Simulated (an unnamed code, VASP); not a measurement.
# GaP in VASP and in the unnamed code

```xyz
2
Lattice="0.0000 2.7254 2.7254 2.7254 0.0000 2.7254 2.7254 2.7254 0.0000" Properties=species:S:1:pos:R:3 pbc="T T T"
Ga    0.0000    0.0000    0.0000
P     1.3627    1.3627    1.3627
```

Alike in both runs: task single point; functional PBE; k mesh 8 × 8 × 8; non-collinear spin, spin-orbit coupling.

```csv
,VASP,unnamed code
version,VASP 6.6.1,unnamed code
potentials or method,"VASP PAW PBE potentials, release 64 (Ga_d, P)","plane waves, PAW"
plane-wave cutoff (eV),520,420
occupations,"gaussian, width 0.01 eV",fixed
valence electrons in the cell,18,18
```

VASP gave:

```
pressure (GPa) : 2.4
```

Problem. Which values does the unnamed code return?

Solution. Pressure (GPa): 2.5.
